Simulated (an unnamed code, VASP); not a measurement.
# Two plane-wave programs on Eu

```xyz
1
Lattice="-2.2275 2.2275 2.2275 2.2275 -2.2275 2.2275 2.2275 2.2275 -2.2275" Properties=species:S:1:pos:R:3 pbc="T T T"
Eu    0.0000    0.0000    0.0000
```

Alike in both runs: task single point; functional r2SCAN; k mesh 10 × 10 × 10; collinear spin.

|  | VASP | unnamed code |
| --- | --- | --- |
| version | VASP 6.6.1 | unnamed code |
| potentials or method | VASP PAW PBE potentials, release 64 (Eu) | plane waves (500 eV) with PAW, scalar-relativistic |
| plane-wave cutoff (eV) | 520 | 500 |
| occupations | methfessel-paxton of order 1, width 0.6 eV | cold, width 0.6 eV |
| valence electrons in the cell | 17 | 17 |

VASP gave:

* pressure (GPa): -0.6
* net moment per atom (μB): 7.91
* size of the moment on the site where the two differ most (μB): 6.73

Q: Estimate the unnamed code's values.

A: Pressure (GPa): -0.5; net moment per atom (μB): 7.95; size of the moment on the site where the two differ most (μB): 7.35.

VASP's potentials were made for PBE, not for r2SCAN. Site moments also hang on the region over which each program counts them. The unnamed code's warnings: stability check not made.

Neither program's run includes spin-orbit coupling.

Run times:

|  | VASP | unnamed code |
| --- | --- | --- |
| wall time | not given | 12 s |
| run on | 1 core | 2 threads |
| processor | AMD EPYC 9R45 (Zen 5) | Arm Neoverse V2 |
| launch command | `mpirun -np 1 vasp_std > vasp.out` | `dft run input.yaml --threads 2 --pin off --max-ram 5120MiB --backend cpu --events-out ev --progress --plain --runs-dir out` |

Each time is that of a single run on a host shared with other jobs, which can slow it. A time includes anything else that the run computed. The unnamed code was a development build. These times show the scale of the cost.
